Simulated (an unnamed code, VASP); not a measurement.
## Two plane-wave programs on TaN

```
Ta N
1.0
     0.00000    2.18239    2.25956
     2.18239    0.00000    2.25956
     2.18239    2.18239    0.00000
Ta N
1 1
Direct
  0.49842 0.50158 0.50158
  0.02045 0.97955 0.97955
```

Change from the starting cell: mode 4 frozen in at -0.090 Å, strain +e along z and -e/2 along x and y +0.0233.

Alike in both runs: task single point; functional PBE; k mesh 18 × 18 × 18; occupations gaussian, width 0.15 eV; no spin polarisation.

```csv
,VASP,unnamed code
version,VASP 6.6.1,unnamed code
potentials or method,"VASP PAW PBE potentials, release 64 (Ta_sv_GW, N)","scalar-relativistic, plane waves, PAW"
plane-wave cutoff (eV),700,520
valence electrons in the cell,18,18
```

```tsv
	VASP	unnamed code	unnamed code less VASP
gap on the k mesh at the Fermi level (eV)	none	none	-
pressure (GPa)	2.9	2.8	-0.14
traceless stress, the component that is largest in VASP (GPa)	-13.48	-13.41	+0.071
rms of the force components (eV/Å)	0.527	0.523	-0.0042
```

Atom by atom the forces differ by 0.004 eV/Å (rms over components). A gap of «none» marks a metal or a gap that the smearing closes. The functional is the same, so the differences come from potentials, cutoffs and numerics.

Neither program's run includes spin-orbit coupling.

Cost of the runs:

- unnamed code: 35 s of wall time on 1 thread of an Intel Xeon Platinum 8259CL (Skylake/Cascade Lake), started by `dft run input.yaml --threads 1 --pin off --max-ram 2048MiB --backend cpu --events-out ev --progress --plain --runs-dir out`.

Each run was timed once on a shared host, so it is rough. A run may also have computed things that aren't shown. The unnamed code was a development build.
